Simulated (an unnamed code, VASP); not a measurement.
GaGe3 in VASP and in the unnamed code

The input INCAR:

```
ALGO = Normal
EDIFF = 1E-6
ENCUT = 520
GGA = PE
ISIF = 2
ISMEAR = -1
LASPH = T
LCHARG = F
LREAL = F
LWAVE = F
NBANDS = 65
NELM = 100
PREC = Accurate
SIGMA = 0.05
```

File KPOINTS:

```
k-points
0
Gamma
  5 5 5
```

The input POSCAR:

```
GaGe3
1.0
    6.0637954098      0.0000000000      0.0000000000
   -3.0318977049      5.2514008682      0.0000000000
    0.0000000000      0.0000000000      5.1012089666
Ge Ga
6 2
Direct
    0.1635615050      0.3271230100      0.2500000000
    0.1635615050      0.8364384950      0.2500000000
    0.6728769900      0.8364384950      0.2500000000
    0.8364384950      0.6728769900      0.7500000000
    0.8364384950      0.1635615050      0.7500000000
    0.3271230100      0.1635615050      0.7500000000
    0.3333333333      0.6666666667      0.7500000000
    0.6666666667      0.3333333333      0.2500000000
```

The input input.yaml:

```yaml
crystal:
  lattice:
    - [6.0637954098, 0.0, 0.0]
    - [-3.0318977049, 5.2514008682, 0.0]
    - [0.0, 0.0, 5.1012089666]
  atoms:
    - { symbol: Ge, position: [0.163561505, 0.32712301, 0.25] }
    - { symbol: Ge, position: [0.163561505, 0.836438495, 0.25] }
    - { symbol: Ge, position: [0.67287699, 0.836438495, 0.25] }
    - { symbol: Ge, position: [0.836438495, 0.67287699, 0.75] }
    - { symbol: Ge, position: [0.836438495, 0.163561505, 0.75] }
    - { symbol: Ge, position: [0.32712301, 0.163561505, 0.75] }
    - { symbol: Ga, position: [0.3333333333, 0.6666666667, 0.75] }
    - { symbol: Ga, position: [0.6666666667, 0.3333333333, 0.25] }
hamiltonian:
  xc: pbe
  pseudopotentials: { kind: paw }
kpoints:
  mp_grid: { grid: [5, 5, 5] }
scf:
  occupations: { method: fermi_dirac, width: 0.05 }
output:
  forces: true
  stress: true
  eigenvalues: true
  write_density: true
  write_potential: true
  elf: true
  volumetric_format: npy
```

Alike in both runs: task single point; functional PBE; k mesh 5 × 5 × 5; occupations fermi-dirac, width 0.05 eV; no spin polarisation.

|  | VASP | unnamed code |
| --- | --- | --- |
| version | VASP 6.6.1 | unnamed code |
| potentials or method | VASP PAW PBE potentials, release 64 (Ge_d, Ga_d) | unnamed-code PAW |
| plane-wave cutoff (eV) | 520 | 420 |
| valence electrons in the cell | 110 | 110 |

|  | VASP | unnamed code | unnamed code less VASP |
| --- | --- | --- | --- |
| gap on the k mesh at the Fermi level (eV) | none | none | - |
| pressure (GPa) | -2.9 | -2.9 | +0.01 |
| traceless stress, the component that is largest in VASP (GPa) | 0.24 | 0.24 | +0.001 |
| rms of the force components (eV/Å) | 0.057 | 0.057 | -0.0007 |

Atom by atom the forces differ by 0.001 eV/Å (rms over components). A gap of «none» marks a metal or a gap that the smearing closes.

How long it took:

- unnamed code: 2.7 s of wall time on 4 threads of an Arm Neoverse V2, started by `dft run input.yaml --threads 4 --pin off --max-ram 10240MiB --backend cpu --events-out ev --progress --plain --runs-dir out`.

Each time is that of a single run on a host shared with other jobs, which can slow it. A time includes anything else that the run computed. The unnamed code was a development build. These times show the scale of the cost.
